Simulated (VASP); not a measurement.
Wanted: the native input for a VASP 6.6.1 run.

- Task: single point
- Functional: PBE
- Potentials or basis: VASP PAW PBE potentials, release 64 (Cd, Hg, S)
- Cutoff: 520 eV
- k mesh: 8 × 8 × 6
- Occupations: gaussian, width 0.01 eV
- Spin: no spin polarisation
- Dipole correction: no
- k mesh for the DOS: 12 × 12 × 9
- Occupations for the DOS: tetrahedron
- Further INCAR settings: ALGO = Normal; EDIFF = 1e-06; NBANDS = 26

The system is CdHgS2.

```xyz
4
Lattice="4.2193 0.0000 0.0000 0.0000 4.2193 0.0000 0.0000 0.0000 5.9404" Properties=species:S:1:pos:R:3 pbc="T T T"
Cd    0.0000    0.0000    0.0000
Hg    2.1096    2.1096    2.9702
S     2.1096    0.0000    1.4644
S     0.0000    2.1096    4.4760
```

The input as run:

POSCAR

```
CdHgS2
1.0
    4.2192778294      0.0000000000      0.0000000000
    0.0000000000      4.2192778294      0.0000000000
    0.0000000000      0.0000000000      5.9403673178
Cd Hg S
1 1 2
Direct
    0.0000000000      0.0000000000      0.0000000000
    0.5000000000      0.5000000000      0.5000000000
    0.5000000000      0.0000000000      0.2465115816
    0.0000000000      0.5000000000      0.7534884184
```

INCAR.step1

```
SYSTEM = CdHgS2
ALGO = Normal
EDIFF = 1E-6
ENCUT = 520
GGA = PE
ISIF = 2
ISMEAR = 0
LASPH = .True.
LCHARG = .True.
LREAL = .False.
LWAVE = .False.
NBANDS = 26
NELM = 60
PREC = Accurate
SIGMA = 0.01
```

KPOINTS.step1

```
k-points
0
Gamma
  8 8 6
  0 0 0
```

INCAR.step2

```
SYSTEM = CdHgS2
ALGO = Normal
EDIFF = 1E-6
ENCUT = 520
GGA = PE
ICHARG = 11
ISIF = 2
ISMEAR = -5
LASPH = .True.
LCHARG = .False.
LORBIT = 11
LREAL = .False.
LWAVE = .False.
NBANDS = 26
NEDOS = 2001
NELM = 60
PREC = Accurate
SIGMA = 0.01
```

KPOINTS.step2

```
k-points
0
Gamma
  12 12 9
  0 0 0
```

Potentials or basis: VASP PAW PBE potentials, release 64 (Cd, Hg, S).

Launch:

```sh
$ cat potpaw_PBE.64/Cd/POTCAR potpaw_PBE.64/Hg/POTCAR potpaw_PBE.64/S/POTCAR > POTCAR
$ cp INCAR.step1 INCAR
$ cp KPOINTS.step1 KPOINTS
$ mpirun -np 1 vasp_std > vasp.out
$ cp INCAR.step2 INCAR
$ cp KPOINTS.step2 KPOINTS
$ mpirun -np 1 vasp_std > vasp.out
```

It gave:

| Quantity | Value |
| --- | --- |
| Valence electrons inside the program's atomic spheres | Cd 10.28; Hg 10.45; S 3.67 |

Wall time 3.9 min on 1 thread of AMD EPYC 7R13 Processor (Zen 3) (shared host), peak memory 0.46 GiB.
